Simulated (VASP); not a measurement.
A run of VASP 6.6.1 is set up as follows.

File INCAR:

```
SYSTEM = Si16HW8C
PREC = Accurate ; ENCUT = 520
EDIFF = 1E-6 ; ISMEAR = 0
SIGMA = 0.1 ; LREAL = Auto
LASPH = .True. ; NELM = 60
ALGO = Fast ; ISIF = 2
LWAVE = .False. ; LCHARG = .True.
LDIPOL = .True. ; IDIPOL = 3
DIPOL = 0.5 0.5 0.453 ; GGA = PE
IVDW = 12 ; LELF = .True.
LVHAR = .True. ; LVACPOTAV = .True.
NBANDS = 110
```

File KPOINTS:

```
Automatic mesh
0
Gamma
  5 5 1
  0 0 0
```

The input POSCAR:

```
Si16HW8C
1.0
    6.3860900455      0.0000000000      0.0000000000
    0.0000000000      6.3860900455      0.0000000000
    0.0000000000      0.0000000000     26.5863474054
Si W C H
16 8 1 1
Direct
    0.5000000000      0.0000000000      0.3197129666
    0.5000000000      0.5000000000      0.3197129666
    0.0000000000      0.0000000000      0.3197129666
    0.0000000000      0.5000000000      0.3197129666
    0.5000000000      0.0000000000      0.4170258763
    0.5000000000      0.5000000000      0.4170258763
    0.0000000000      0.0000000000      0.4170258763
    0.0000000000      0.5000000000      0.4170258763
    0.7500000000      0.7553848593      0.4653151019
    0.7500000000      0.2446151407      0.4653151019
    0.2500000000      0.7477016168      0.4641967799
    0.2500000000      0.2522983832      0.4641967799
    0.7500000000      0.7502530857      0.5644287149
    0.7500000000      0.2497469143      0.5644287149
    0.2500000000      0.7277553215      0.5594695352
    0.2500000000      0.2722446785      0.5594695352
    0.2500000000      0.7500000000      0.3683694214
    0.2500000000      0.2500000000      0.3683694214
    0.7500000000      0.7500000000      0.3683694214
    0.7500000000      0.2500000000      0.3683694214
    0.5024923081      0.5000000000      0.5139405514
    0.4962236402      0.0000000000      0.5135113061
   -0.0024923081      0.5000000000      0.5139405514
    0.0037763598      0.0000000000      0.5135113061
    0.2500000000      0.0000000000      0.5819595333
    0.2500000000      0.0000000000      0.6234671464
```

Potentials or basis: VASP PAW PBE potentials, release 64 (Si, W_sv, C, H).

Run with:

```sh
$ cat potpaw_PBE.64/Si/POTCAR potpaw_PBE.64/W_sv/POTCAR potpaw_PBE.64/C/POTCAR potpaw_PBE.64/H/POTCAR > POTCAR
$ mpirun -np 1 vasp_std > vasp.out
```

(1) What does it give for the dispersion energy per atom?

(2) Predict the largest force.

(3) What does it give for the band gap on the k mesh?

Answers

(1) -0.389 eV.

(2) 0.206 eV/Å.

(3) zero (an odd number of electrons rules out a gap without spin polarisation).

Caveat: spin-orbit coupling is left out, which moves the levels of the heavy elements; an odd number of electrons without spin polarisation forces a metal; a magnetic or distorted state may lie lower.

Timing: the PBE+D3(BJ) single point behind this (26 atoms in its input) took 73 min of wall time on one MPI rank of virtual AMD Turin. The host was shared with other jobs.
